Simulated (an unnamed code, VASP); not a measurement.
**Sn: VASP beside the unnamed code**

```
Sn
1.0
    -1.70468    1.77555    2.32220
     1.74840   -1.77555    2.35449
     1.70468    1.77555   -2.32220
Sn
1
Cartesian
  0.0000 0.0000 0.0000
```

Change from the starting cell: strain +0.0187 x Voigt [0, 0, 0, 0, 1, 0], atoms carried along.

Alike in both runs: task single point; functional PBEsol; k mesh 20 × 20 × 20; occupations gaussian, width 0.15 eV; no spin polarisation.

|  | VASP | unnamed code |
| --- | --- | --- |
| version | VASP 6.6.1 | unnamed code |
| potentials or method | VASP PAW PBE potentials, release 64 (Sn_d) | scalar-relativistic, plane waves, PAW |
| plane-wave cutoff (eV) | 520 | 420 |
| valence electrons in the cell | 14 | 14 |

```csv
,VASP,unnamed code,unnamed code less VASP
gap on the k mesh at the Fermi level (eV),none,none,-
pressure (GPa),-3.6,-3.6,-0.01
"traceless stress, the component that is largest in VASP (GPa)",0.39,0.39,0.000
```

VASP's potentials were made for PBE, not for PBEsol. A gap of «none» marks a metal or a gap that the smearing closes. The functional is the same, so the differences come from potentials, cutoffs and numerics.

Time and hardware:

- unnamed code: 37 s of wall time on 1 thread of an Arm Neoverse V1, started by `dft run input.yaml --threads 1 --pin off --max-ram 2560MiB --backend cpu --events-out ev --progress --plain --runs-dir out`.

Each run was timed once on a host shared with other jobs, which can slow it. A run may also have computed things that aren't shown. The unnamed code was a development build.
